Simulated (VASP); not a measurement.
# HC12 in VASP: notebook

Runs on HC12. Level: PBE+D3(BJ). Tasks: single point.

All numbers are computed with VASP 6.6.1; they aren't measurements. Logs are shortened: lines on timing, memory, paths and dates and some standing lists are left out, and cuts for length are marked.

**1. The cell of the first run**

The cell holds a slab with vacuum, 13 atoms: a = 4.931 Å, b = 4.010 Å, c = 21.601 Å, α = 90.00°, β = 90.00°, γ = 90.00°.

**2. Single point, PBE+D3(BJ), collinear spin**

Input file INCAR:

```
SYSTEM = HC12
ALGO = Normal ; DIPOL = 0.5 0.5 0.302
EDIFF = 1E-7 ; ENCUT = 520
GGA = PE ; IDIPOL = 3
ISIF = 2 ; ISMEAR = 0
ISPIN = 2 ; IVDW = 12
KPAR = 4 ; LASPH = .TRUE.
LCHARG = .FALSE. ; LDIPOL = .TRUE.
LORBIT = 11 ; LREAL = .FALSE.
LWAVE = .FALSE. ; MAGMOM = 0 0 0 0 0 0 0 0 0 0 0 0 1
NBANDS = 40 ; NELM = 150
PREC = Accurate ; SIGMA = 0.05
```

Input file KPOINTS:

```
k-points
0
G
  6 7 1
  0 0 0
```

Input file POSCAR:

```
HC12
1.0
    4.9311586502      0.0000000000      0.0000000000
    0.0000000000      4.0098697767      0.0000000000
    0.0000000000      0.0000000000     21.6014232414
C H
12 1
Direct
    0.2500000000      0.3776970832      0.1851729840
    0.7500000000      0.3776970832      0.1851729840
    0.0000000000      0.4720802753      0.2130426460
    0.5000000000      0.4720802753      0.2130426460
    0.0000000000      0.6609562027      0.2688143161
    0.5000000000      0.6609562027      0.2688143161
    0.2500000000      0.7503681903      0.2962457608
    0.7500000000      0.7503681903      0.2962457608
    0.2500000000      0.9412921293      0.3552728042
    0.7500000000      0.9412921293      0.3552728042
    0.0000000000      0.0234303656      0.3796705036
    0.5000000000      0.0234303656      0.3796705036
    0.1666666667      0.6900970322      0.5231795662
```

Potentials or basis: VASP PAW PBE potentials, release 64 (C, H).

Run with:

```sh
cat potpaw_PBE.64/C/POTCAR potpaw_PBE.64/H/POTCAR > POTCAR
mpirun -np 4 vasp_std > vasp.out
```

OUTCAR:

```text
SYSTEM = HC12
   EDIFF = 1E-7
   ENCUT = 520
   GGA = PE
   ISIF = 2
   ISMEAR = 0
   ISPIN = 2
   IVDW = 12
   LASPH = .TRUE.
   LORBIT = 11
   LREAL = .FALSE.
   NELM = 150
   PREC = Accurate
 IVDW          = 12

 ion  position               nearest neighbor table
   1  0.250  0.378  0.185-   3 1.42   4 1.42
   2  0.750  0.378  0.185-   3 1.42   4 1.42
   3  0.000  0.472  0.213-   5 1.42   2 1.42   1 1.42
   4  0.500  0.472  0.213-   6 1.42   2 1.42   1 1.42
   5  0.000  0.661  0.269-   7 1.41   8 1.41   3 1.42
   6  0.500  0.661  0.269-   7 1.41   8 1.41   4 1.42
   7  0.250  0.750  0.296-   5 1.41   6 1.41   9 1.49
   8  0.750  0.750  0.296-   5 1.41   6 1.41  10 1.49
   9  0.250  0.941  0.355-  11 1.38  12 1.38   7 1.49
  10  0.750  0.941  0.355-  11 1.38  12 1.38   8 1.49
  11  0.000  0.023  0.380-   9 1.38  10 1.38
  12  0.500  0.023  0.380-   9 1.38  10 1.38
  13  0.167  0.690  0.523-

  LATTYP: Found a simple orthorhombic cell.
 ALAT       =     4.0098697767
 B/A-ratio  =     1.2297553100
 C/A-ratio  =     5.3870635318

  Lattice vectors:

 A1 = (   0.0000000000,  -4.0098697767,   0.0000000000)
 A2 = (   4.9311586502,   0.0000000000,   0.0000000000)
 A3 = (   0.0000000000,   0.0000000000,  21.6014232414)

Analysis of symmetry for initial positions (statically):
=====================================================================
 Subroutine PRICEL returns:
 Original cell was already a primitive cell.

 Routine SETGRP: Setting up the symmetry group for a
 simple orthorhombic supercell.

 Subroutine GETGRP returns: Found  1 space group operations
 (whereof  1 operations were pure point group operations)
 out of a pool of  8 trial point group operations.

The static configuration has the point symmetry C_1 .

Analysis of symmetry for dynamics (positions and initial velocities):
=====================================================================
 Subroutine PRICEL returns:
 Original cell was already a primitive cell.

 Routine SETGRP: Setting up the symmetry group for a
 simple orthorhombic supercell.

 Subroutine GETGRP returns: Found  1 space group operations
 (whereof  1 operations were pure point group operations)
 out of a pool of  8 trial point group operations.

The dynamic configuration has the point symmetry C_1 .

Analysis of structural, dynamic, and magnetic symmetry:
=====================================================================
 Subroutine PRICEL returns:
 Original cell was already a primitive cell.

 Routine SETGRP: Setting up the symmetry group for a
 simple orthorhombic supercell.

 Subroutine GETGRP returns: Found  1 space group operations
 (whereof  1 operations were pure point group operations)
 out of a pool of  8 trial point group operations.

The overall configuration has the point symmetry C_1 .

 Subroutine INISYM returns: Found  1 space group operations
 (whereof  1 operations are pure point group operations),
 and found     1 'primitive' translations

----------------------------------------------------------------------------------------

                                     Primitive cell

  volume of cell :     427.1315

  direct lattice vectors                    reciprocal lattice vectors
     4.931158650  0.000000000  0.000000000     0.202792096  0.000000000  0.000000000
     0.000000000  4.009869777  0.000000000     0.000000000  0.249384657  0.000000000
     0.000000000  0.000000000 21.601423241     0.000000000  0.000000000  0.046293246

  length of vectors
     4.931158650  4.009869777 21.601423241     0.202792096  0.249384657  0.046293246

  position of ions in fractional coordinates (direct lattice)
     0.250000000  0.377697083  0.185172984
     0.750000000  0.377697083  0.185172984
     0.000000000  0.472080275  0.213042646
     0.500000000  0.472080275  0.213042646
     0.000000000  0.660956203  0.268814316
     0.500000000  0.660956203  0.268814316
     0.250000000  0.750368190  0.296245761
     0.750000000  0.750368190  0.296245761
     0.250000000  0.941292129  0.355272804
     0.750000000  0.941292129  0.355272804
     0.000000000  0.023430366  0.379670504
     0.500000000  0.023430366  0.379670504
     0.166666667  0.690097032  0.523179566

  ion indices of the primitive-cell ions
   primitive index   ion index
                 1           1
                 2           2
                 3           3
                 4           4
                 5           5
                 6           6
                 7           7
                 8           8
                 9           9
                10          10
                11          11
                12          12
[... 53 lines left out ...]
   number of dos      NEDOS =    301   number of ions     NIONS =     13
   total plane-waves  NPLWV = 194400
   dimension x,y,z NGX =    40 NGY =   30 NGZ =  162
   dimension x,y,z NGXF=    80 NGYF=   60 NGZF=  324
   ions per type =              12   1
   NGX,Y,Z   is equivalent  to a cutoff of  13.49, 12.44, 12.47 a.u.
   NGXF,Y,Z  is equivalent  to a cutoff of  26.97, 24.88, 24.94 a.u.
 SYSTEM =  HC12
   PREC   = accura    normal or accurate (medium, high low for compatibility)
   ISTART =      0    job   : 0-new  1-cont  2-samecut
   ICHARG =      2    charge: 1-file 2-atom 10-const
   ISPIN  =      2    spin polarized calculation?
   LNONCOLLINEAR =      F non collinear calculations
   LSORBIT =      F    spin-orbit coupling
   LASPH  =      T    aspherical Exc in radial PAW
   ENCUT  =  520.0 eV  38.22 Ry    6.18 a.u.   9.17  7.46 40.16*2*pi/ulx,y,z
   NELM   =    150;   NELMIN=  2; NELMDL= -5     # of ELM steps
   EDIFF  = 0.1E-06   stopping-criterion for ELM
   LREAL  =      F    real-space projection
   EDIFFG = 0.1E-05   stopping-criterion for IOM
   NSW    =      0    number of steps for IOM
   IBRION =     -1    ionic relax: 0-MD 1-quasi-New 2-CG
   NFREE  =      0    steps in history (QN), initial steepest desc. (CG)
   ISIF   =      2    stress and relaxation
   ISYM   =      2    0-nonsym 1-usesym 2-fastsym
   POTIM  = 0.5000    time-step for ionic-motion
   TEBEG  =    0.0;   TEEND  =   0.0 temperature during run
   PSTRESS=    0.0 pullay stress
   NELECT =      49.0000    total number of electrons
   NUPDOWN=      -1.0000    fix difference up-down
   EMIN   =  10.00;   EMAX   =-10.00  energy-range for DOS
   EFERMI =   0.00;   METHOD = LEGACY
   ISMEAR =     0;   SIGMA  =   0.05  broadening in eV -4-tet -1-fermi 0-gaus
   EFERMI_NEDOS =   21; number of points for ismear=-14 and -15
   IALGO  =     38    algorithm
   IMIX   =      4    mixing-type and parameters
     AMIX     =   0.40;   BMIX     =  1.00
     AMIX_MAG =   1.60;   BMIX_MAG =  1.00
  volume/ion in A,a.u.               =      32.86       221.73
  Fermi-wavevector in a.u.,A,eV,Ry     =   0.795462  1.503206  8.609228  0.632760
  Thomas-Fermi vector in A             =   1.901795
   LORBIT       =     11    0 simple, 1 ext, 2 COOP (PROOUT), +10 PAW based schemes
   GGA     = PE    functional components
   LHFCALC =     F    Hartree Fock is set to
   AEXX    =    0.0000 exact exchange contribution
   IVDW    =    12    specifies the selected vdW correction
   LEPSILON=     F    determine dielectric tensor
   LRPA    =     F    only Hartree local field effects (RPA)
 spin polarized calculation
 Gauss-broadening in eV      SIGMA  =   0.05
  energy-cutoff  :      520.00
  volume of cell :      427.13
 maximum number of plane-waves:     11558
 NGX is ok and might be reduce to    40

 dipolmoment           0.000000      0.000000      0.113730 electrons x Angstroem

 number of electron      49.0000007 magnetization       1.0149212

 dipolmoment           0.000000      0.000000     -0.064428 electrons x Angstroem

 Free energy of the ion-electron system (eV)
  ---------------------------------------------------
  ext. energy  EPLUGINS =         0.00000000
  ---------------------------------------------------
  free energy    TOTEN  =       -98.88944827 eV

  energy without entropy =      -98.87570830  energy(sigma->0) =      -98.88257829

 E-fermi :  -3.6814     XC(G=0):  -3.5486

 val. band max:       -3.7040631057   @ k =   0.5000   0.4286   0.0000
 cond. band min:      -3.6694201553   @ k =   0.5000   0.0000   0.0000
 fundamental gap:      0.0346429504
 Fermi energy:        -3.6814002457

 spin component 1

 k-point     1 :       0.0000    0.0000    0.0000
  band No.  band energies     occupation
      1     -22.3673      1.00000
      2     -20.6034      1.00000
      3     -18.1887      1.00000
      4     -18.1752      1.00000
      5     -18.1281      1.00000
      6     -16.4635      1.00000
[... 847 lines left out ...]
     35       4.2152      0.00000
     36       4.9231      0.00000
 Fermi energy:        -3.6814002457

 spin component 2

 k-point     1 :       0.0000    0.0000    0.0000
  band No.  band energies     occupation
      1     -22.3655      1.00000
      2     -20.6003      1.00000
      3     -18.1864      1.00000
      4     -18.1739      1.00000
      5     -18.1261      1.00000
      6     -16.4579      1.00000
[... 847 lines left out ...]
     35       5.0784      0.00000
     36       5.1711      0.00000
 [bands above 36 left out]

------------------------ aborting loop because EDIFF is reached ----------------------------------------

 vacuum level on the upper side and lower side of the slab       (xc-potential included)        -0.287         0.287

 Edisp (eV)   -1.31369

 E8    (eV) :    -0.3894

  FORCE on cell =-STRESS in cart. coord.  units (eV):
  Direction    XX          YY          ZZ          XY          YZ          ZX
  --------------------------------------------------------------------------------------
  -------------------------------------------------------------------------------------
  Total      -0.44208     0.34156     1.45311     0.00150     0.88589    -0.00278
  in kB      -1.65826     1.28118     5.45065     0.00561     3.32299    -0.01043
  external pressure =        1.69 kB  Pullay stress =        0.00 kB

 VOLUME and BASIS-vectors are now :
 -----------------------------------------------------------------------------
  energy-cutoff  :      520.00
  volume of cell :      427.13
      direct lattice vectors                 reciprocal lattice vectors
     4.931158650  0.000000000  0.000000000     0.202792096  0.000000000  0.000000000
     0.000000000  4.009869777  0.000000000     0.000000000  0.249384657  0.000000000
     0.000000000  0.000000000 21.601423241     0.000000000  0.000000000  0.046293246

 POSITION                                       TOTAL-FORCE (eV/Angst)
 -----------------------------------------------------------------------------------
      1.23279      1.51452      4.00000         0.000790      0.859110      1.479589
      3.69837      1.51452      4.00000        -0.000806      0.859754      1.478032
      0.00000      1.89298      4.60202        -0.003348     -1.615316     -2.842557
      2.46558      1.89298      4.60202         0.003422     -1.614240     -2.841795
      0.00000      2.65035      5.80677        -0.007580      0.723967      1.322337
      2.46558      2.65035      5.80677         0.007606      0.724650      1.321949
      1.23279      3.00888      6.39933         0.000008      0.024133      0.018377
      3.69837      3.00888      6.39933         0.000229      0.012183      0.008247
      1.23279      3.77446      7.67440         0.003625      0.011984      0.015179
      3.69837      3.77446      7.67440        -0.003490     -0.022056     -0.033788
      0.00000      0.09395      8.20142        -0.021485      0.010798      0.058625
      2.46558      0.09395      8.20142         0.021711      0.018406      0.055088
      0.82186      2.76720     11.30142        -0.000682      0.006628     -0.039282
 -----------------------------------------------------------------------------------
    total drift:                               -0.000004     -0.000000     -0.000253

  FREE ENERGIE OF THE ION-ELECTRON SYSTEM (eV)
  ---------------------------------------------------
  free  energy   TOTEN  =      -100.2031358977 eV

  energy  without entropy=     -100.1893959333  energy(sigma->0) =     -100.19626592

 vacuum level on the upper side and lower side of the slab         2.395         2.981

 total charge

# of ion       s       p       d       tot
------------------------------------------
    1        0.911   1.522   0.000   2.432
    2        0.910   1.522   0.000   2.433
    3        0.869   1.763   0.000   2.632
    4        0.869   1.763   0.000   2.632
    5        0.876   1.775   0.000   2.651
    6        0.876   1.775   0.000   2.651
    7        0.872   1.733   0.000   2.605
    8        0.872   1.733   0.000   2.605
    9        0.871   1.780   0.000   2.651
   10        0.871   1.780   0.000   2.651
   11        0.918   1.591   0.000   2.509
   12        0.918   1.591   0.000   2.509
   13        0.378   0.000   0.000   0.378
--------------------------------------------------
tot         11.010  20.329   0.000  31.339

 magnetization (x)

# of ion       s       p       d       tot
------------------------------------------
    1       -0.000   0.000   0.000   0.000
    2       -0.001  -0.001   0.000  -0.001
    3        0.000   0.000   0.000   0.000
    4       -0.000   0.000   0.000  -0.000
    5       -0.000   0.000   0.000   0.000
    6       -0.000   0.000   0.000   0.000
    7       -0.000  -0.002   0.000  -0.003
    8        0.001   0.003   0.000   0.004
    9       -0.001   0.000   0.000  -0.000
   10        0.001   0.001   0.000   0.002
   11        0.002   0.008   0.000   0.010
   12        0.001   0.003   0.000   0.004
   13        0.377   0.000   0.000   0.377
--------------------------------------------------
tot          0.379   0.014   0.000   0.393
```

Wall time 16 min (4 MPI ranks of AMD EPYC 7R43 (Zen 3), shared host); peak memory 0.94 GiB.

Results:

* Free energy: -100.2031 eV
* Largest force: 3.269 eV/Å
* Band gap on the k mesh: 0.03 eV (least direct gap 0.07 eV)
* Net moment: 1.01 μB per cell
* Site moments: C +0.00, -0.00, +0.01 (each value once); H +0.38 μB
* Valence electrons inside the program's atomic spheres: C 2.43, 2.63, 2.65, 2.60, 2.51 (each value once); H 0.38
* Dispersion energy per atom: -0.101 eV

Forces on the atoms (eV/Å):
```
C    0.001  0.859  1.480
C   -0.001  0.860  1.478
C   -0.003 -1.615 -2.843
C    0.003 -1.614 -2.842
C   -0.008  0.724  1.322
C    0.008  0.725  1.322
C    0.000  0.024  0.018
C    0.000  0.012  0.008
C    0.004  0.012  0.015
C   -0.003 -0.022 -0.034
C   -0.021  0.011  0.059
C    0.022  0.018  0.055
H   -0.001  0.007 -0.039
```

**3. Single point, PBE+D3(BJ), collinear spin**

Input file INCAR:

```
SYSTEM = HC12
ALGO = Normal
DIPOL = 0.5 0.5 0.302
EDIFF = 1E-7
ENCUT = 520
GGA = PE
IDIPOL = 3
ISIF = 2
ISMEAR = 0
ISPIN = 2
IVDW = 12
KPAR = 4
LASPH = .True.
LCHARG = .False.
LDIPOL = .True.
LORBIT = 11
LREAL = .False.
LWAVE = .False.
MAGMOM = 0 0 0 0 0 0 0 0 0 0 0 0 1
NBANDS = 40
NELM = 150
PREC = Accurate
SIGMA = 0.05
```

Input file KPOINTS:

```
k-points
0
Gamma
  6 7 1
  0 0 0
```

Edit POSCAR of step 2 so:

```diff
@@ -20,2 +20,2 @@
     0.5000000000      0.0234303656      0.3796705036
-    0.1666666667      0.6900970322      0.5231795662
+    0.0833333333      0.0234303656      0.5231795662
```

Potentials or basis: VASP PAW PBE potentials, release 64 (C, H).

Run with:

```sh
cat potpaw_PBE.64/C/POTCAR potpaw_PBE.64/H/POTCAR > POTCAR
mpirun -np 4 vasp_std > vasp.out
```

Wall time 12 min (4 MPI ranks of Oxide Virtual Turin-like, shared host); peak memory 0.97 GiB.

Results (log left out):

```yaml
Free_energy: -101.0312 eV
Largest_force: 3.584 eV/Å
Net_moment: 1.05 μB per cell
Site_moments: C -0.33, +0.55, -0.02, -0.03, +0.05, +0.02, -0.05, +0.03, -0.53, +0.35 (each value once); H +0.37 μB
Valence_electrons_inside_the_program's_atomic_spheres: C 2.44, 2.43, 2.63, 2.65, 2.61, 2.51 (each value once); H 0.38
Dispersion_energy_per_atom: -0.101 eV
```

Forces on the atoms (eV/Å):
```
C   -0.015  0.971  2.006
C   -0.024  1.381  2.222
C    0.232 -1.680 -3.106
C   -0.209 -1.719 -3.138
C   -0.011  0.437  1.070
C    0.097  0.460  1.092
C   -0.012  0.306  0.331
C   -0.070  0.302  0.383
C    0.062 -0.055 -0.196
C   -0.116 -0.040 -0.143
C    0.050 -0.141 -0.019
C    0.039 -0.232 -0.361
H   -0.025  0.010 -0.141
```

Levels at points of the mesh, in eV from the Fermi level:
Spin up:
```csv
k point,band 22,band 23,band 24,band 25,band 26,band 27,band 28,band 29
"(0.00, 0.00, 0.00)",-2.17,-1.94,-1.74,-0.05,0.20,0.56,0.71,1.82
"(0.50, 0.00, 0.00)",-2.57,-2.32,-2.30,-1.71,0.13,0.65,2.36,2.67
```
Spin down:
```csv
k point,band 20,band 21,band 22,band 23,band 24,band 25,band 26,band 27,band 28,band 29
"(0.00, 0.00, 0.00)",-2.20,-2.15,-1.98,-1.68,0.03,0.07,0.56,0.72,1.78,2.13
"(0.50, 0.00, 0.00)",-4.01,-2.53,-2.37,-1.83,-1.78,0.33,0.49,2.40,2.64,3.48
```

Caveat: a moment this small can come from the mesh or the smearing.

The gap in the log of VASP goes by the Fermi energy; the results here count the filled bands.